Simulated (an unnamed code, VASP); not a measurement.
# AlNi: VASP beside the unnamed code

The input INCAR:

```
SYSTEM = AlNi
PREC = Accurate ; ENCUT = 600
EDIFF = 1E-7 ; ISMEAR = 0
SIGMA = 0.1 ; LREAL = .False.
LASPH = .True. ; NELM = 120
ALGO = Normal ; ISIF = 3
LWAVE = .False. ; LCHARG = .False.
GGA = PE ; IBRION = 2
NSW = 100 ; EDIFFG = -0.05
GGA_COMPAT = .False. ; NELMIN = 4
```

The input KPOINTS:

```
Automatic mesh
0
Gamma
  6 4 4
  0 0 0
```

Contents of POSCAR:

```
AlNi
1.0
   -1.8785188900     -3.7570377800     -1.8785188900
   -3.7570377800      1.8785188900      1.8785188900
    0.0000000000      3.7570377800     -3.7570377800
Al Ni
4 4
Direct
    0.5000000000      0.2500000000      0.8750000000
    0.5000000000      0.2500000000      0.3750000000
    0.0000000000      0.0000000000      0.5000000000
    0.0000000000      0.0000000000      0.0000000000
    0.5000000000      0.7500000000      0.6250000000
    0.0000000000      0.5000000000      0.7500000000
    0.5000000000      0.7500000000      0.1250000000
    0.0000000000      0.5000000000      0.2500000000
```

Input for the unnamed code:

```yaml
crystal:
  lattice:
    - [-1.87851889, -3.75703778, -1.87851889]
    - [-3.75703778, 1.87851889, 1.87851889]
    - [0.0, 3.75703778, -3.75703778]
  atoms:
    - { symbol: Al, position: [0.5, 0.25, 0.875] }
    - { symbol: Al, position: [0.5, 0.25, 0.375] }
    - { symbol: Al, position: [0.0, 0.0, 0.5] }
    - { symbol: Al, position: [0.0, 0.0, 0.0] }
    - { symbol: Ni, position: [0.5, 0.75, 0.625] }
    - { symbol: Ni, position: [0.0, 0.5, 0.75] }
    - { symbol: Ni, position: [0.5, 0.75, 0.125] }
    - { symbol: Ni, position: [0.0, 0.5, 0.25] }
basis:
  ecutwfc: 420
kpoints:
  mp_grid: { grid: [6, 4, 4] }
hamiltonian:
  xc: pbe
  pseudopotentials: { kind: paw }
scf:
  occupations: { method: gaussian, width: 0.1 }
output:
  forces: true
  stress: true
  eigenvalues: true
relax:
  adjacent_minimum: "off"
  f_tol: 0.05
  max_steps: 80
  cell: { stress_tol: 0.5 }
```

Alike in both runs: task relaxation of cell and atoms; functional PBE; k mesh 6 × 4 × 4; occupations gaussian, width 0.1 eV; no spin polarisation.

|  | VASP | unnamed code |
| --- | --- | --- |
| version | VASP 6.6.1 | unnamed code |
| potentials or method | VASP PAW PBE potentials, release 64 (Al, Ni) | scalar-relativistic, plane waves, PAW |
| plane-wave cutoff (eV) | 600 | 420 |
| valence electrons in the cell | 52 | 84 |

|  | VASP | unnamed code | unnamed code less VASP |
| --- | --- | --- | --- |
| gap on the k mesh at the Fermi level, each at its own relaxed structure (eV) | none | none | - |
| relaxed volume (Å³/atom) | 12.33 | 12.33 | -0.008 |
| relaxed length of the cell vector where the two differ most in proportion (Å) | 5.764 | 5.710 | -0.0537 |

A gap of «none» marks a metal or a gap that the smearing closes. VASP's potentials hold 52 valence electrons a cell and the unnamed code's 84, so a difference there can come from the potentials and not from the codes.

Time and hardware:

|  | VASP | unnamed code |
| --- | --- | --- |
| wall time | not given | 13 s |
| run on | 1 core | 4 threads |
| processor | virtual AMD Turin | AMD EPYC 9R45 (Zen 5) |
| launch command | `mpirun -np 1 vasp_std > vasp.out` | `dft run input.yaml --threads 4 --pin off --max-ram 10240MiB --backend cpu --events-out ev --progress --plain --runs-dir out` |

Each time is that of a single run on a host shared with other jobs, which can slow it. The unnamed code's time covers its whole relaxation, of 7 steps. The unnamed code was a development build. These times show the scale of the cost.
